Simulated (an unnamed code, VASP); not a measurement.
TiCoC4N4 in VASP and in the unnamed code

```xyz
10
Lattice="5.7052 0.0000 0.0000 0.0000 5.7052 0.0000 0.0000 0.0000 5.7052" Properties=species:S:1:pos:R:3 pbc="T T T"
Ti    2.8526    2.8526    2.8526
Co    0.0000    0.0000    0.0000
C     1.0481    1.0481    1.0481
C     1.0481    4.6571    4.6571
C     4.6571    1.0481    4.6571
C     4.6571    4.6571    1.0481
N     1.7396    1.7396    1.7396
N     1.7396    3.9656    3.9656
N     3.9656    1.7396    3.9656
N     3.9656    3.9656    1.7396
```

Alike in both runs: functional PBE; k mesh 4 × 4 × 4; occupations gaussian, width 0.1 eV; collinear spin.

The unnamed code relaxed the structure, and its values are those at the end. VASP's run is a single point on that final structure, the one shown.

```csv
,VASP,unnamed code
version,VASP 6.6.1,unnamed code
potentials or method,"VASP PAW PBE potentials, release 64 (Ti_sv, Co, C, N)","scalar-relativistic, plane waves, PAW"
plane-wave cutoff (eV),520,420
valence electrons in the cell,57,65
```

```csv
,VASP,unnamed code,unnamed code less VASP
gap on the k mesh at the Fermi level (eV),none,none,-
pressure (GPa),0.1,-0.2,-0.32
rms of the force components (eV/Å),0.114,0.002,-0.1120
net moment per atom (μB),0.10,0.10,0.000
size of the moment on the site where the two differ most (μB),0.99,0.85,-0.138
```

Site moments also hang on the region over which each program counts them. A gap of «none» marks a metal or a gap that the smearing closes. VASP's potentials hold 57 valence electrons a cell and the unnamed code's 65, so a difference there can come from the potentials and not from the codes.

Noted on VASP's run: the standard files for N, O and F lose accuracy on very short bonds.

Time and hardware:

|  | VASP | unnamed code |
| --- | --- | --- |
| wall time | not given | 6.3 min |
| run on | 1 core | 1 thread |
| processor | Intel Xeon Platinum 8488C (Sapphire Rapids) | Intel Xeon at 2.5 GHz (Skylake/Cascade Lake) |
| launch command | `mpirun -np 1 vasp_std > vasp.out` | `dft run input.yaml --threads 1 --pin off --max-ram 2560MiB --backend cpu --events-out ev --progress --plain --runs-dir out` |

Each time is that of a single run on a shared host, so it is rough. The unnamed code's time covers its whole relaxation, of 8 steps. The unnamed code was a development build. These times show the scale of the cost.
